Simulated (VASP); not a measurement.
# PtS2 in VASP: single point with LDA

Aim: the single point of PtS2 with LDA.

All numbers are computed with VASP 6.6.1; they aren't measurements. Logs are shortened: lines on timing, memory, paths and dates and some standing lists are left out, and cuts for length are marked.

### 1 The cell of the first run

The cell holds a slab with vacuum, 3 atoms: a = 3.492 Å, b = 3.492 Å, c = 24.100 Å, α = 90.00°, β = 90.00°, γ = 120.00°.

### 2 Single point, LDA

The input, INCAR:

```
SYSTEM = PtS2
  PREC = Accurate
  ENCUT = 400
  EDIFF = 1E-6
  ISMEAR = 0
  SIGMA = 0.04
  LREAL = .False.
  LASPH = .True.
  NELM = 120
  ALGO = Normal
  ISIF = 2
  LWAVE = .False.
  LCHARG = .False.
  LDIPOL = .True.
  IDIPOL = 3
  DIPOL = 0.5 0.5 0.638
  GGA = CA
  NBANDS = 18
  GGA_COMPAT = .False.
  NELMDL = -8
```

The input, KPOINTS:

```
regular mesh
0
Gamma
  12 12 1
  0 0 0
```

The input, POSCAR:

```
PtS2
1.0
    3.4924083325      0.0000000000      0.0000000000
   -1.7462041663      3.0245143363      0.0000000000
    0.0000000000      0.0000000000     24.1000000000
S Pt
2 1
Direct
    0.3333333333      0.6666666667      0.5870324918
    0.0000000000      0.0000000000      0.6889605345
    0.6666666667      0.3333333333      0.6380164090
```

Potentials or basis: VASP PAW LDA potentials, release 64 (S, Pt).

Launch:

```
$ cat potpaw_LDA.64/S/POTCAR potpaw_LDA.64/Pt/POTCAR > POTCAR
$ mpirun -np 1 vasp_std > vasp.out
```

OUTCAR:

```text
SYSTEM = PtS2
   PREC = Accurate
   ENCUT = 400
   EDIFF = 1E-6
   ISMEAR = 0
   LREAL = .False.
   LASPH = .True.
   NELM = 120
   ISIF = 2
   GGA = CA
   NELMDL = -8

 ion  position               nearest neighbor table
   1  0.333  0.667  0.587-   3 2.36   3 2.36   3 2.36
   2  0.000  0.000  0.689-   3 2.36   3 2.36   3 2.36
   3  0.667  0.333  0.638-   2 2.36   2 2.36   2 2.36   1 2.36   1 2.36   1 2.36

  LATTYP: Found a hexagonal cell.
 ALAT       =     3.4924083325
 C/A-ratio  =     6.9006821956

  Lattice vectors:

 A1 = (   3.4924083325,   0.0000000000,   0.0000000000)
 A2 = (  -1.7462041663,   3.0245143363,   0.0000000000)
 A3 = (   0.0000000000,   0.0000000000,  24.1000000000)

Analysis of symmetry for initial positions (statically):
=====================================================================
 Subroutine PRICEL returns:
 Original cell was already a primitive cell.

 Routine SETGRP: Setting up the symmetry group for a
 hexagonal supercell.

 Subroutine GETGRP returns: Found  6 space group operations
 (whereof  6 operations were pure point group operations)
 out of a pool of 24 trial point group operations.

The static configuration has the point symmetry C_3v.

Analysis of symmetry for dynamics (positions and initial velocities):
=====================================================================
 Subroutine PRICEL returns:
 Original cell was already a primitive cell.

 Routine SETGRP: Setting up the symmetry group for a
 hexagonal supercell.

 Subroutine GETGRP returns: Found  6 space group operations
 (whereof  6 operations were pure point group operations)
 out of a pool of 24 trial point group operations.

The dynamic configuration has the point symmetry C_3v.

 Subroutine INISYM returns: Found  6 space group operations
 (whereof  6 operations are pure point group operations),
 and found     1 'primitive' translations

----------------------------------------------------------------------------------------

                                     Primitive cell

  volume of cell :     254.5644

  direct lattice vectors                    reciprocal lattice vectors
     3.492408333  0.000000000  0.000000000     0.286335361  0.165315798  0.000000000
    -1.746204166  3.024514336  0.000000000     0.000000000  0.330631595  0.000000000
     0.000000000  0.000000000 24.100000000     0.000000000  0.000000000  0.041493776

  length of vectors
     3.492408333  3.492408332 24.100000000     0.330631595  0.330631595  0.041493776

  position of ions in fractional coordinates (direct lattice)
     0.333333333  0.666666667  0.587032492
     0.000000000  0.000000000  0.688960534
     0.666666667  0.333333333  0.638016409

  ion indices of the primitive-cell ions
   primitive index   ion index
                 1           1
                 2           2
                 3           3

----------------------------------------------------------------------------------------

 KPOINTS: regular mesh

Automatic generation of k-mesh.
 Grid dimensions read from file:
 generate k-points for:   12   12    1

 Generating k-lattice:

  Cartesian coordinates                     Fractional coordinates (reciprocal lattice)
     0.023861280  0.013776316  0.000000000     0.083333333  0.000000000  0.000000000
     0.000000000  0.027552633  0.000000000     0.000000000  0.083333333  0.000000000
     0.000000000  0.000000000  0.041493776     0.000000000  0.000000000  1.000000000

  Length of vectors
     0.027552633  0.027552633  0.041493776

  Shift w.r.t. Gamma in fractional coordinates (k-lattice)
     0.000000000  0.000000000  0.000000000

 Subroutine IBZKPT returns following result:
 ===========================================

 Found     19 irreducible k-points:

 Following reciprocal coordinates:
            Coordinates               Weight
  0.000000  0.000000  0.000000      1.000000
  0.083333 -0.000000  0.000000      6.000000
  0.166667 -0.000000  0.000000      6.000000
  0.250000 -0.000000  0.000000      6.000000
  0.333333 -0.000000  0.000000      6.000000
  0.416667 -0.000000  0.000000      6.000000
[... 11 lines left out ...]
  0.333333  0.250000  0.000000     12.000000
  0.333333  0.333333  0.000000      2.000000
   k-points           NKPTS =     19   k-points in BZ     NKDIM =     19   number of bands    NBANDS=     18
   number of dos      NEDOS =    301   number of ions     NIONS =      3
   total plane-waves  NPLWV =  92160
   dimension x,y,z NGX =    24 NGY =   24 NGZ =  160
   dimension x,y,z NGXF=    48 NGYF=   48 NGZF=  320
   ions per type =               2   1
   NGX,Y,Z   is equivalent  to a cutoff of  11.42, 11.42, 11.04 a.u.
   NGXF,Y,Z  is equivalent  to a cutoff of  22.85, 22.85, 22.07 a.u.
 SYSTEM =  PtS2
   PREC   = accura    normal or accurate (medium, high low for compatibility)
   ISTART =      0    job   : 0-new  1-cont  2-samecut
   ICHARG =      2    charge: 1-file 2-atom 10-const
   ISPIN  =      1    spin polarized calculation?
   LNONCOLLINEAR =      F non collinear calculations
   LSORBIT =      F    spin-orbit coupling
   LASPH  =      T    aspherical Exc in radial PAW
   ENCUT  =  400.0 eV  29.40 Ry    5.42 a.u.   5.70  5.70 39.30*2*pi/ulx,y,z
   NELM   =    120;   NELMIN=  2; NELMDL= -8     # of ELM steps
   EDIFF  = 0.1E-05   stopping-criterion for ELM
   LREAL  =      F    real-space projection
   EDIFFG = 0.1E-04   stopping-criterion for IOM
   NSW    =      0    number of steps for IOM
   IBRION =     -1    ionic relax: 0-MD 1-quasi-New 2-CG
   NFREE  =      0    steps in history (QN), initial steepest desc. (CG)
   ISIF   =      2    stress and relaxation
   ISYM   =      2    0-nonsym 1-usesym 2-fastsym
   POTIM  = 0.5000    time-step for ionic-motion
   TEBEG  =    0.0;   TEEND  =   0.0 temperature during run
   PSTRESS=    0.0 pullay stress
   NELECT =      22.0000    total number of electrons
   NUPDOWN=      -1.0000    fix difference up-down
   EMIN   =  10.00;   EMAX   =-10.00  energy-range for DOS
   EFERMI =   0.00;   METHOD = LEGACY
   ISMEAR =     0;   SIGMA  =   0.04  broadening in eV -4-tet -1-fermi 0-gaus
   EFERMI_NEDOS =   21; number of points for ismear=-14 and -15
   IALGO  =     38    algorithm
   IMIX   =      4    mixing-type and parameters
     AMIX     =   0.40;   BMIX     =  1.00
     AMIX_MAG =   1.60;   BMIX_MAG =  1.00
  volume/ion in A,a.u.               =      84.85       572.63
  Fermi-wavevector in a.u.,A,eV,Ry     =   0.723797  1.367777  7.127839  0.523881
  Thomas-Fermi vector in A             =   1.814104
   LORBIT       =      0    0 simple, 1 ext, 2 COOP (PROOUT), +10 PAW based schemes
   GGA     = CA    functional components
   LHFCALC =     F    Hartree Fock is set to
   AEXX    =    0.0000 exact exchange contribution
   IVDW    =     0    specifies the selected vdW correction
   LEPSILON=     F    determine dielectric tensor
   LRPA    =     F    only Hartree local field effects (RPA)
 non-spin polarized calculation
 Gauss-broadening in eV      SIGMA  =   0.04
  energy-cutoff  :      400.00
  volume of cell :      254.56
 maximum number of plane-waves:      4648
 NGX is ok and might be reduce to    24
   NGX = 11   NGY = 11   NGZ = 79

 dipolmoment           0.000000      0.000000      0.000003 electrons x Angstroem

 number of electron      21.9999999 magnetization

 dipolmoment           0.000000      0.000000     -0.000003 electrons x Angstroem

 Free energy of the ion-electron system (eV)
  ---------------------------------------------------
  ext. energy  EPLUGINS =         0.00000000
  ---------------------------------------------------
  free energy    TOTEN  =       -17.98643637 eV

  energy without entropy =      -17.98643637  energy(sigma->0) =      -17.98643637

 E-fermi :  -3.6674     XC(G=0):  -2.8305

 val. band max:       -3.8761299448   @ k =   0.1667   0.1667   0.0000
 cond. band min:      -2.0691235737   @ k =   0.2500  -0.0000   0.0000
 fundamental gap:      1.8070063712
 Fermi energy:        -3.6673859418

 k-point     1 :       0.0000    0.0000    0.0000
  band No.  band energies     occupation
      1     -18.1887      2.00000
      2     -15.7689      2.00000
      3      -9.7535      2.00000
      4      -9.7535      2.00000
      5      -9.4178      2.00000
      6      -6.9678      2.00000
[... 10 lines left out ...]
     17       2.6579      0.00000
     18       3.3980      0.00000

 k-point     2 :       0.0833   -0.0000    0.0000
  band No.  band energies     occupation
      1     -18.0939      2.00000
      2     -15.7913      2.00000
      3      -9.7477      2.00000
      4      -9.6958      2.00000
      5      -9.3318      2.00000
      6      -7.1073      2.00000
[... 10 lines left out ...]
     17       2.7825      0.00000
     18       3.5147      0.00000

 k-point     3 :       0.1667   -0.0000    0.0000
  band No.  band energies     occupation
      1     -17.8206      2.00000
      2     -15.8528      2.00000
      3      -9.7105      2.00000
      4      -9.5427      2.00000
      5      -9.0851      2.00000
      6      -7.5614      2.00000
[... 10 lines left out ...]
     17       3.1468      0.00000
     18       3.7295      0.00000

 k-point     4 :       0.2500   -0.0000    0.0000
  band No.  band energies     occupation
      1     -17.4067      2.00000
      2     -15.9349      2.00000
      3      -9.6370      2.00000
      4      -9.3568      2.00000
      5      -8.7708      2.00000
      6      -8.2026      2.00000
[... 270 lines left out ...]
      4      -9.3359      2.00000
      5      -8.6606      2.00000
      6      -7.8193      2.00000
[... 10 lines left out ...]
     17       5.5431      0.00000
     18       5.7013      0.00000

 k-point    18 :       0.3333    0.2500    0.0000
  band No.  band energies     occupation
      1     -16.1742      2.00000
      2     -16.0670      2.00000
      3      -9.8983      2.00000
      4      -9.3602      2.00000
      5      -8.8214      2.00000
      6      -7.5978      2.00000
[... 10 lines left out ...]
     17       5.5805      0.00000
     18       5.9981      0.00000

 k-point    19 :       0.3333    0.3333    0.0000
  band No.  band energies     occupation
      1     -16.0830      2.00000
      2     -16.0803      2.00000
      3      -9.5046      2.00000
      4      -9.3817      2.00000
      5      -9.3803      2.00000
      6      -7.4943      2.00000
[... 10 lines left out ...]
     17       5.4869      0.00000
     18       5.6996      0.00000

------------------------ aborting loop because EDIFF is reached ----------------------------------------

 vacuum level on the upper side and lower side of the slab       (xc-potential included)        -0.221        -0.221

  FORCE on cell =-STRESS in cart. coord.  units (eV):
  Direction    XX          YY          ZZ          XY          YZ          ZX
  --------------------------------------------------------------------------------------
  -------------------------------------------------------------------------------------
  Total        0.3292807      0.3292807     -0.1402875     -0.0000000      0.0000000      0.0000000
  in kB        2.0724266      2.0724266     -0.8829412     -0.0000000      0.0000000      0.0000000
  external PRESSURE =       1.0873040 kB  Pullay stress =       0.0000000 kB

 VOLUME and BASIS-vectors are now :
 -----------------------------------------------------------------------------
  energy-cutoff  :      400.00
  volume of cell :      254.56
      direct lattice vectors                 reciprocal lattice vectors
     3.492408333  0.000000000  0.000000000     0.286335361  0.165315798  0.000000000
    -1.746204166  3.024514336  0.000000000     0.000000000  0.330631595  0.000000000
     0.000000000  0.000000000 24.100000000     0.000000000  0.000000000  0.041493776

 POSITION                                       TOTAL-FORCE (eV/Angst)
 -----------------------------------------------------------------------------------
     -0.00000      2.01634     14.14748         0.000000      0.000000      0.052419
      0.00000      0.00000     16.60395         0.000000      0.000000     -0.043159
      1.74620      1.00817     15.37620         0.000000      0.000000     -0.009260
 -----------------------------------------------------------------------------------
    total drift:                                0.000000     -0.000000      0.000189

  FREE ENERGIE OF THE ION-ELECTRON SYSTEM (eV)
  ---------------------------------------------------
  free  energy   TOTEN  =       -17.9864363691 eV

  energy  without entropy=      -17.9864363691  energy(sigma->0) =      -17.98643637

 vacuum level on the upper side and lower side of the slab         2.446         2.446
```

Run time: 61 s. Hardware: 1 thread of Intel Xeon Platinum 8259CL at 2.50GHz (Skylake/Cascade Lake), shared host; peak memory 0.25 GiB.

Results:

```yaml
Free_energy: -17.9864 eV
Largest_force: 0.052 eV/Å
Band_gap_on_the_k_mesh: 1.81 eV (least direct gap 1.98 eV)
```

Forces in eV/Å, atoms in the order of the input:
```
S    0.000  0.000  0.052
S    0.000  0.000 -0.043
Pt   0.000  0.000 -0.009
```

Caveat: spin-orbit coupling is left out, which moves the levels of the heavy elements.
